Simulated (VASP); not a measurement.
# Pt (Pm-3m) in VASP: a series of runs

Runs on Pt. Level: PBE. Tasks: single point, relaxation of cell and atoms.

Everything below comes from runs of VASP 6.6.1. Logs are shortened: lines on timing, memory, paths and dates and some standing lists are left out, and cuts for length are marked.

### 1 The cell of the first run

It takes space group Pm-3m (No. 221, cubic). Conventional cell: a = 2.625 Å, b = 2.625 Å, c = 2.625 Å, α = 90.00°, β = 90.00°, γ = 90.00°. Pt (site symmetry m-3m) has 6 Pt at 2.62 Å within 3.5 Å.

### 2 Single point, PBE

File INCAR:

```
PREC = Accurate ; ENCUT = 520
EDIFF = 1E-6 ; ISMEAR = -1
SIGMA = 0.08 ; LREAL = F
LASPH = T ; NELM = 80
ALGO = Normal ; ISIF = 2
LWAVE = F ; LCHARG = T
GGA = PE ; LELF = T
LVHAR = T ; NBANDS = 11
```

File KPOINTS:

```
regular mesh
0
Gamma
  12 12 12
```

File POSCAR:

```
Pt
1.0
    2.6249474257      0.0000000000      0.0000000000
    0.0000000000      2.6249474257      0.0000000000
    0.0000000000      0.0000000000      2.6249474257
Pt
1
Direct
    0.0000000000      0.0000000000      0.0000000000
```

Potentials or basis: VASP PAW PBE potentials, release 64 (Pt).

On the command line:

```
> cat potpaw_PBE.64/Pt/POTCAR > POTCAR
> mpirun -np 1 vasp_std > vasp.out
```

OUTCAR:

```text
PREC = Accurate
   ENCUT = 520
   EDIFF = 1E-6
   ISMEAR = -1
   LREAL = F
   LASPH = T
   NELM = 80
   ISIF = 2
   GGA = PE

 ion  position               nearest neighbor table
   1  0.000  0.000  0.000-

  LATTYP: Found a simple cubic cell.
 ALAT       =     2.6249474257

  Lattice vectors:

 A1 = (   2.6249474257,   0.0000000000,   0.0000000000)
 A2 = (   0.0000000000,   2.6249474257,   0.0000000000)
 A3 = (   0.0000000000,   0.0000000000,   2.6249474257)

Analysis of symmetry for initial positions (statically):
=====================================================================
 Subroutine PRICEL returns:
 Original cell was already a primitive cell.

 Routine SETGRP: Setting up the symmetry group for a
 simple cubic supercell.

 Subroutine GETGRP returns: Found 48 space group operations
 (whereof 48 operations were pure point group operations)
 out of a pool of 48 trial point group operations.

The static configuration has the point symmetry O_h .

Analysis of symmetry for dynamics (positions and initial velocities):
=====================================================================
 Subroutine PRICEL returns:
 Original cell was already a primitive cell.

 Routine SETGRP: Setting up the symmetry group for a
 simple cubic supercell.

 Subroutine GETGRP returns: Found 48 space group operations
 (whereof 48 operations were pure point group operations)
 out of a pool of 48 trial point group operations.

The dynamic configuration has the point symmetry O_h .

 Subroutine INISYM returns: Found 48 space group operations
 (whereof 48 operations are pure point group operations),
 and found     1 'primitive' translations

----------------------------------------------------------------------------------------

                                     Primitive cell

  volume of cell :      18.0868

  direct lattice vectors                    reciprocal lattice vectors
     2.624947426  0.000000000  0.000000000     0.380960011  0.000000000  0.000000000
     0.000000000  2.624947426  0.000000000     0.000000000  0.380960011  0.000000000
     0.000000000  0.000000000  2.624947426     0.000000000  0.000000000  0.380960011

  length of vectors
     2.624947426  2.624947426  2.624947426     0.380960011  0.380960011  0.380960011

  position of ions in fractional coordinates (direct lattice)
     0.000000000  0.000000000  0.000000000

  ion indices of the primitive-cell ions
   primitive index   ion index
                 1           1

----------------------------------------------------------------------------------------

 KPOINTS: regular mesh

Automatic generation of k-mesh.
 Grid dimensions read from file:
 generate k-points for:   12   12   12

 Generating k-lattice:

  Cartesian coordinates                     Fractional coordinates (reciprocal lattice)
     0.031746668  0.000000000  0.000000000     0.083333333  0.000000000  0.000000000
     0.000000000  0.031746668  0.000000000     0.000000000  0.083333333  0.000000000
     0.000000000  0.000000000  0.031746668     0.000000000  0.000000000  0.083333333

  Length of vectors
     0.031746668  0.031746668  0.031746668

  Shift w.r.t. Gamma in fractional coordinates (k-lattice)
     0.000000000  0.000000000  0.000000000

 Subroutine IBZKPT returns following result:
 ===========================================

 Found     84 irreducible k-points:

 Following reciprocal coordinates:
            Coordinates               Weight
  0.000000  0.000000  0.000000      1.000000
  0.083333  0.000000  0.000000      6.000000
  0.166667  0.000000  0.000000      6.000000
  0.250000  0.000000  0.000000      6.000000
  0.333333  0.000000  0.000000      6.000000
  0.416667  0.000000  0.000000      6.000000
[... 16 lines left out ...]
  0.333333  0.333333  0.000000     12.000000
  0.416667  0.333333  0.000000     24.000000
 [... further k-points ...]
   k-points           NKPTS =     84   k-points in BZ     NKDIM =     84   number of bands    NBANDS=     11
   number of dos      NEDOS =    301   number of ions     NIONS =      1
   total plane-waves  NPLWV =   8000
   dimension x,y,z NGX =    20 NGY =   20 NGZ =   20
   dimension x,y,z NGXF=    40 NGYF=   40 NGZF=   40
   ions per type =               1
   NGX,Y,Z   is equivalent  to a cutoff of  12.67, 12.67, 12.67 a.u.
   NGXF,Y,Z  is equivalent  to a cutoff of  25.33, 25.33, 25.33 a.u.
 SYSTEM =  unknown system
   PREC   = accura    normal or accurate (medium, high low for compatibility)
   ISTART =      0    job   : 0-new  1-cont  2-samecut
   ICHARG =      2    charge: 1-file 2-atom 10-const
   ISPIN  =      1    spin polarized calculation?
   LNONCOLLINEAR =      F non collinear calculations
   LSORBIT =      F    spin-orbit coupling
   LASPH  =      T    aspherical Exc in radial PAW
   ENCUT  =  520.0 eV  38.22 Ry    6.18 a.u.   4.88  4.88  4.88*2*pi/ulx,y,z
   NELM   =     80;   NELMIN=  2; NELMDL= -5     # of ELM steps
   EDIFF  = 0.1E-05   stopping-criterion for ELM
   LREAL  =      F    real-space projection
   EDIFFG = 0.1E-04   stopping-criterion for IOM
   NSW    =      0    number of steps for IOM
   IBRION =     -1    ionic relax: 0-MD 1-quasi-New 2-CG
   NFREE  =      0    steps in history (QN), initial steepest desc. (CG)
   ISIF   =      2    stress and relaxation
   ISYM   =      2    0-nonsym 1-usesym 2-fastsym
   POTIM  = 0.5000    time-step for ionic-motion
   TEBEG  =    0.0;   TEEND  =   0.0 temperature during run
   PSTRESS=    0.0 pullay stress
   NELECT =      10.0000    total number of electrons
   NUPDOWN=      -1.0000    fix difference up-down
   EMIN   =  10.00;   EMAX   =-10.00  energy-range for DOS
   EFERMI =   0.00;   METHOD = LEGACY
   ISMEAR =    -1;   SIGMA  =   0.08  broadening in eV -4-tet -1-fermi 0-gaus
   EFERMI_NEDOS =   21; number of points for ismear=-14 and -15
   IALGO  =     38    algorithm
   IMIX   =      4    mixing-type and parameters
     AMIX     =   0.40;   BMIX     =  1.00
     AMIX_MAG =   1.60;   BMIX_MAG =  1.00
  volume/ion in A,a.u.               =      18.09       122.06
  Fermi-wavevector in a.u.,A,eV,Ry     =   1.343654  2.539138 24.564053  1.805407
  Thomas-Fermi vector in A             =   2.471711
   LORBIT       =      0    0 simple, 1 ext, 2 COOP (PROOUT), +10 PAW based schemes
   GGA     = PE    functional components
   LHFCALC =     F    Hartree Fock is set to
   AEXX    =    0.0000 exact exchange contribution
   IVDW    =     0    specifies the selected vdW correction
   LEPSILON=     F    determine dielectric tensor
   LRPA    =     F    only Hartree local field effects (RPA)
 non-spin polarized calculation
  energy-cutoff  :      520.00
  volume of cell :       18.09
 maximum number of plane-waves:       500
 NGX is ok and might be reduce to    20
   NGX =  9   NGY =  9   NGZ =  9

 number of electron      10.0000002 magnetization

 Free energy of the ion-electron system (eV)
  ---------------------------------------------------
  ext. energy  EPLUGINS =         0.00000000
  ---------------------------------------------------
  free energy    TOTEN  =        -5.66567067 eV

  energy without entropy =       -5.63758038  energy(sigma->0) =       -5.65162553

 E-fermi :   8.1250     XC(G=0): -12.2665

 val. band max:        8.1142025841   @ k =   0.5000   0.1667   0.0000
 cond. band min:       8.1325902950   @ k =   0.4167   0.0833   0.0833
 fundamental gap:      0.0183877109
 Fermi energy:         8.1249613450

 k-point     1 :       0.0000    0.0000    0.0000
  band No.  band energies     occupation
      1      -0.1879      2.00000
      2       2.5712      2.00000
      3       2.5712      2.00000
      4       8.4570      0.03103
      5       8.4570      0.03103
      6       8.4570      0.03103
      7      23.3428      0.00000
      8      23.3428      0.00000
      9      23.3428      0.00000
     10      29.0313      0.00000
     11      31.7287      0.00000

 k-point     2 :       0.0833    0.0000    0.0000
  band No.  band energies     occupation
      1       0.0062      2.00000
      2       2.6071      2.00000
      3       2.7452      2.00000
      4       8.2840      0.24089
      5       8.2840      0.24089
      6       8.4705      0.02627
      7      22.0448      0.00000
      8      23.6883      0.00000
      9      23.6883      0.00000
     10      29.7819      0.00000
     11      30.6185      0.00000

 k-point     3 :       0.1667    0.0000    0.0000
  band No.  band energies     occupation
      1       0.5230      2.00000
      2       2.7066      2.00000
      3       3.2918      2.00000
      4       7.8407      1.94432
      5       7.8407      1.94432
      6       8.5077      0.01658
      7      19.6711      0.00000
      8      24.6293      0.00000
      9      24.6293      0.00000
     10      28.7747      0.00000
     11      30.2194      0.00000

 k-point     4 :       0.2500    0.0000    0.0000
  band No.  band energies     occupation
      1       1.1879      2.00000
      2       2.8466      2.00000
      3       4.2562      2.00000
      4       7.2916      1.99994
      5       7.2916      1.99994
      6       8.5590      0.00876
      7      17.2763      0.00000
      8      25.9435      0.00000
      9      25.9435      0.00000
     10      27.0891      0.00000
     11      30.0183      0.00000
[... 239 lines left out ...]
 k-point    22 :       0.5000    0.2500    0.0000
  band No.  band energies     occupation
      1       3.1714      2.00000
      2       3.7142      2.00000
      3       5.4422      2.00000
      4       6.5264      2.00000
      5       7.6142      1.99663
      6      10.6523      0.00000
      7      12.6904      0.00000
      8      23.0813      0.00000
      9      24.0368      0.00000
     10      27.4623      0.00000
     11      33.0593      0.00000

 k-point    23 :       0.3333    0.3333    0.0000
  band No.  band energies     occupation
      1       3.0139      2.00000
      2       3.5703      2.00000
      3       6.6835      2.00000
      4       7.0009      2.00000
      5       7.1221      1.99999
      6       7.9063      1.87786
      7      16.4695      0.00000
      8      19.4044      0.00000
      9      25.3034      0.00000
     10      29.8326      0.00000
     11      31.4853      0.00000

 k-point    24 :       0.4167    0.3333    0.0000
  band No.  band energies     occupation
      1       3.0740      2.00000
      2       3.3705      2.00000
      3       6.7359      2.00000
      4       7.1317      1.99999
      5       7.1644      1.99999
      6       9.7564      0.00000
      7      14.6218      0.00000
      8      19.9834      0.00000
      9      23.8080      0.00000
     10      28.8506      0.00000
     11      31.7132      0.00000

 [... further k-points ...]
[... 5 lines left out ...]
  --------------------------------------------------------------------------------------
  -------------------------------------------------------------------------------------
  Total       -0.0534630     -0.0534630     -0.0534630     -0.0000000     -0.0000000      0.0000000
  in kB       -4.7358926     -4.7358926     -4.7358926     -0.0000000     -0.0000000      0.0000000
  external PRESSURE =      -4.7358926 kB  Pullay stress =       0.0000000 kB

 VOLUME and BASIS-vectors are now :
 -----------------------------------------------------------------------------
  energy-cutoff  :      520.00
  volume of cell :       18.09
      direct lattice vectors                 reciprocal lattice vectors
     2.624947426  0.000000000  0.000000000     0.380960011  0.000000000  0.000000000
     0.000000000  2.624947426  0.000000000     0.000000000  0.380960011  0.000000000
     0.000000000  0.000000000  2.624947426     0.000000000  0.000000000  0.380960011

 POSITION                                       TOTAL-FORCE (eV/Angst)
 -----------------------------------------------------------------------------------
      0.00000      0.00000      0.00000         0.000000      0.000000      0.000000
 -----------------------------------------------------------------------------------
    total drift:                               -0.000000      0.000000      0.000000

  FREE ENERGIE OF THE ION-ELECTRON SYSTEM (eV)
  ---------------------------------------------------
  free  energy   TOTEN  =        -5.6656706738 eV

  energy  without entropy=       -5.6375803822  energy(sigma->0) =       -5.65162553
```

Run time: 11 s. Hardware: 1 thread of Intel Xeon Platinum 8259CL at 2.50GHz (Skylake/Cascade Lake), shared host; peak memory 0.13 GiB.

What came out:

```yaml
Free_energy: -5.6657 eV
Pressure: -0.5 GPa
Band_gap_on_the_k_mesh: zero (band 5 reaches 10.21 eV, above the bottom of band 6 at 7.22 eV)
```

Caveat: spin-orbit coupling is left out, which moves the levels of the heavy elements.

### 3 Single point, PBE

File INCAR:

```
SYSTEM = Pt
PREC = Accurate
ENCUT = 520
EDIFF = 1E-7
ISMEAR = -1
SIGMA = 0.08
LREAL = .FALSE.
LASPH = .TRUE.
NELM = 100
ALGO = Normal
ISIF = 2
LWAVE = .FALSE.
LCHARG = .FALSE.
GGA = PE
NBANDS = 11
```

File KPOINTS:

```
regular mesh
0
G
  12 12 12
  0 0 0
```

POSCAR is that of step 2.

Potentials or basis: VASP PAW PBE potentials, release 64 (Pt).

On the command line:

```
> cat potpaw_PBE.64/Pt/POTCAR > POTCAR
> mpirun -np 1 vasp_std > vasp.out
```

Wall time 12 s (1 thread of Intel Xeon Platinum 8259CL at 2.50GHz (Skylake/Cascade Lake), shared host); peak memory 0.13 GiB.

Results (log left out):

```
Free energy            : -5.6657 eV
Pressure               : -0.5 GPa
Band gap on the k mesh : zero (band 5 reaches 10.21 eV, above the bottom of band 6 at 7.22 eV)
```

Levels at points of the mesh, in eV from the Fermi level:
```csv
k point,band 1,band 2,band 3,band 4,band 5,band 6,band 7,band 8,band 9,band 10
"(0.00, 0.00, 0.00)",-8.31,-5.55,-5.55,0.33,0.33,0.33,15.22,15.22,15.22,20.91
"(0.50, 0.00, 0.00)",-5.72,-4.98,-1.79,-1.79,-0.42,0.54,4.46,16.55,19.54,21.01
"(0.50, 0.50, 0.00)",-5.70,-4.53,-1.40,-1.40,1.94,4.53,4.53,9.49,13.41,21.41
"(0.50, 0.50, 0.50)",-4.72,-4.72,-4.72,2.08,2.08,10.03,10.03,10.03,10.06,16.50
```

Caveat: spin-orbit coupling is left out, which moves the levels of the heavy elements.

### 4 Relaxation of cell and atoms, PBE

This run uses another cell than the first one, of 18.16 Å³/atom, 1.004 times its volume.

File INCAR:

```
  ALGO = Normal
  EDIFF = 1E-7
  EDIFFG = -0.005
  ENCUT = 600
  GGA = PE
  IBRION = 2
  ISIF = 3
  ISMEAR = -1
  LASPH = T
  LCHARG = F
  LREAL = F
  LWAVE = F
  NELM = 80
  NSW = 100
  PREC = Accurate
  SIGMA = 0.08
```

File KPOINTS:

```
k-points
0
Gamma
  12 12 12
```

File POSCAR:

```
Pt
1.0
    2.6284246800      0.0000000000      0.0000000000
    0.0000000000      2.6284246800      0.0000000000
    0.0000000000      0.0000000000      2.6284246800
Pt
1
Direct
    0.0000000000      0.0000000000      0.0000000000
```

On the command line:

```
> cat potpaw_PBE.64/Pt/POTCAR > POTCAR
> mpirun -np 1 vasp_std > vasp.out
```

It took 23 s on 1 thread of Intel Xeon Platinum 8259CL at 2.50GHz (Skylake/Cascade Lake), shared host; peak memory 0.15 GiB.

Results (log left out):

- Free energy: -5.6658 eV
- Relaxed volume: 18.05 Å³/atom
- Relaxed cell: a = 2.623 Å, b = 2.623 Å, c = 2.623 Å, α = 90.00°, β = 90.00°, γ = 90.00°
- Space group after relaxing (to 0.05 Å): Pm-3m (No. 221)
- Energy gained by relaxing: 0.4 meV/atom
- Ionic steps: 3
- Pressure after relaxing: 0.0 GPa
- Band gap on the k mesh: zero (band 5 reaches 10.25 eV, above the bottom of band 6 at 7.25 eV)

Step by step:
```
step  energy change (eV)  largest force (eV/Å)  pressure (GPa)  volume (Å³)
   1              0.0000                0.0000           -1.11        18.16
   2              0.0012                0.0000            2.37        17.83
   3             -0.0004                0.0000            0.01        18.05
```

Final structure:
```
Pt
1.0
     2.62309    0.00000    0.00000
     0.00000    2.62309    0.00000
     0.00000    0.00000    2.62309
Pt
1
Direct
  0.00000 0.00000 0.00000
```

Levels at points of the mesh, in eV from the Fermi level:
| k point | band 1 | band 2 | band 3 | band 4 | band 5 | band 6 | band 7 | band 8 | band 9 |
| --- | --- | --- | --- | --- | --- | --- | --- | --- | --- |
| (0.00, 0.00, 0.00) | -8.33 | -5.57 | -5.57 | 0.33 | 0.33 | 0.33 | 15.23 | 15.23 | 15.23 |
| (0.50, 0.00, 0.00) | -5.73 | -5.00 | -1.80 | -1.80 | -0.42 | 0.54 | 4.47 | 16.55 | 19.56 |
| (0.50, 0.50, 0.00) | -5.72 | -4.55 | -1.40 | -1.40 | 1.95 | 4.53 | 4.53 | 9.52 | 13.43 |
| (0.50, 0.50, 0.50) | -4.74 | -4.74 | -4.74 | 2.09 | 2.09 | 10.04 | 10.04 | 10.04 | 10.05 |

Caveat: spin-orbit coupling is left out, which moves the levels of the heavy elements.

### 5 Single point, PBE

File INCAR:

```
PREC = Accurate ; ENCUT = 500
EDIFF = 1E-6 ; ISMEAR = -1
SIGMA = 0.08 ; LREAL = False
LASPH = True ; NELM = 120
ALGO = Normal ; ISIF = 2
LWAVE = False ; LCHARG = True
GGA = PE ; LELF = True
LVHAR = True ; NBANDS = 11
GGA_COMPAT = False
```

File KPOINTS:

```
Automatic mesh
0
Gamma
  12 12 12
```

File POSCAR:

```
Pt
1.0
    2.6249474255      0.0000000000      0.0000000000
    0.0000000000      2.6249474255      0.0000000000
    0.0000000000      0.0000000000      2.6249474255
Pt
1
Direct
    0.0000000000      0.0000000000      0.0000000000
```

On the command line:

```
> cat potpaw_PBE.64/Pt/POTCAR > POTCAR
> mpirun -np 1 vasp_std > vasp.out
```

Run time: 8.8 s. Hardware: 1 thread of Intel Xeon Platinum 8488C (Sapphire Rapids), shared host; peak memory 0.13 GiB.

The run converged. Its results:

* Free energy: -5.6657 eV
* Pressure: -0.5 GPa
* Band gap on the k mesh: zero (band 5 reaches 10.21 eV, above the bottom of band 6 at 7.22 eV)

Levels at points of the mesh, in eV from the Fermi level:
| k point | band 3 | band 4 | band 5 | band 6 | band 7 | band 8 |
| --- | --- | --- | --- | --- | --- | --- |
| (0.00, 0.00, 0.00) | -5.55 | 0.33 | 0.33 | 0.33 | 15.22 | 15.22 |
| (0.50, 0.00, 0.00) | -1.79 | -1.79 | -0.42 | 0.54 | 4.46 | 16.55 |
| (0.50, 0.50, 0.00) | -1.40 | -1.40 | 1.94 | 4.53 | 4.53 | 9.49 |
| (0.50, 0.50, 0.50) | -4.72 | 2.08 | 2.08 | 10.03 | 10.03 | 10.03 |

Caveat: spin-orbit coupling is left out, which moves the levels of the heavy elements.

### 6 Single point, PBE, non-collinear spin, zero start, spin-orbit coupling

File INCAR:

```
PREC     = Accurate       # precision mode
ENCUT    = 500            # plane-wave cutoff, eV
EDIFF    = 1E-6           # SCF threshold, eV
ISMEAR   = -1             # smearing method
SIGMA    = 0.08           # smearing width, eV
LREAL    = F              # projectors in reciprocal space
LASPH    = T              # aspherical terms in the spheres
NELM     = 200            # most SCF steps
ALGO     = Normal         # electronic algorithm
ISIF     = 2              # what is computed and relaxed
LWAVE    = F              # write WAVECAR
LCHARG   = T              # write CHGCAR
MAGMOM   = 0 0 0          # initial moments
LORBIT   = 11             # projections on sites
LSORBIT  = T              # spin-orbit coupling
GGA_COMPAT= F            
LORBMOM  = T            
LMAXMIX  = 4              # l up to which the mixer works
GGA      = PE             # functional
LVHAR    = T            
NBANDS   = 21             # bands
```

KPOINTS is that of step 5.

POSCAR is that of step 5.

Potentials or basis: VASP PAW PBE potentials, release 64 (Pt).

On the command line:

```
> cat potpaw_PBE.64/Pt/POTCAR > POTCAR
> mpirun -np 1 vasp_ncl > vasp.out
```

Wall time 31 s (1 thread of Intel Xeon Platinum 8488C (Sapphire Rapids), shared host); peak memory 0.18 GiB.

It converged, with:

| Item | Value |
| --- | --- |
| Free energy | -6.0636 eV |
| Pressure | -0.1 GPa |
| Net moment | 0.00 μB per cell |
| Valence electrons inside the program's atomic spheres | Pt 9.20 |

Moments on the atoms (μB; x, y, z):
```
Pt  0.00 0.00 0.00
```

### 7 The runs side by side

```tsv
task	spin	cell	cutoff (eV)	gap on the mesh (eV)	pressure (GPa)
single point	off	a = 2.625 Å, 1 atom	520	none	-0.5
relaxation of cell and atoms	off	relaxed from a = 2.628 Å, 1 atom	600	none	0.0
single point	off	a = 2.625 Å, 1 atom	500	none	-0.5
single point	non-collinear, zero start, SOC	a = 2.625 Å, 1 atom	500	-	-0.1
```

Alike in all rows: level PBE; potentials or basis VASP PAW PBE potentials, release 64 (Pt); k mesh 12 × 12 × 12; smearing fermi-dirac 0.08 eV.

Caveats: spin-orbit coupling is left out, which moves the levels of the heavy elements (some runs).

Total energies depend on the potentials used, so only differences within one code and one set of settings carry meaning.
